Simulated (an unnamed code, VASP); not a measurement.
**LiAs5: VASP beside the unnamed code**

```
CELL_PARAMETERS angstrom
6.45515 0.00000 0.00000
-3.22757 5.59032 0.00000
0.00000 0.00000 6.60151
ATOMIC_POSITIONS crystal
Li 0.00000 0.00000 0.00000
Li 0.00000 0.00000 0.50000
As 0.33963 0.00000 0.25000
As 0.00000 0.33963 0.25000
As 0.66037 0.66037 0.25000
As 0.66037 0.00000 0.75000
As 0.00000 0.66037 0.75000
As 0.33963 0.33963 0.75000
As 0.33333 0.66667 0.00000
As 0.66667 0.33333 0.50000
As 0.66667 0.33333 0.00000
As 0.33333 0.66667 0.50000
```

Alike in both runs: functional PBE; k mesh 6 × 6 × 6; occupations gaussian, width 0.1 eV; no spin polarisation.

The unnamed code relaxed the structure, and its values are those at the end. VASP's run is a single point on that final structure, the one shown.

|  | VASP | unnamed code |
| --- | --- | --- |
| version | VASP 6.6.1 | unnamed code |
| potentials or method | VASP PAW PBE potentials, release 64 (Li_sv, As) | scalar-relativistic, plane waves, PAW |
| plane-wave cutoff (eV) | 520 | 420 |
| valence electrons in the cell | 56 | 156 |

```csv
,VASP,unnamed code,unnamed code less VASP
gap on the k mesh at the Fermi level (eV),none,none,-
rms of the force components (eV/Å),0.004,0.000,-0.0042
```

A gap of «none» marks a metal or a gap that the smearing closes. VASP's potentials hold 56 valence electrons a cell and the unnamed code's 156, so a difference there can come from the potentials and not from the codes.

Noted on VASP's run: the cutoff is under 1.25 times that of the potentials, so the pressure is a little rough.

Run times:

|  | VASP | unnamed code |
| --- | --- | --- |
| wall time | not given | 276 s |
| run on | 1 core | 1 thread |
| processor | virtual AMD Turin | Intel Xeon at 2.5 GHz (Skylake/Cascade Lake) |
| launch command | `mpirun -np 1 vasp_std > vasp.out` | `dft run input.yaml --threads 1 --pin off --max-ram 2560MiB --backend cpu --events-out ev --progress --plain --runs-dir out` |

Each run was timed once on a shared host, so it is rough. The unnamed code's time covers its whole relaxation, of 4 steps. The unnamed code was a development build. These times show the scale of the cost.
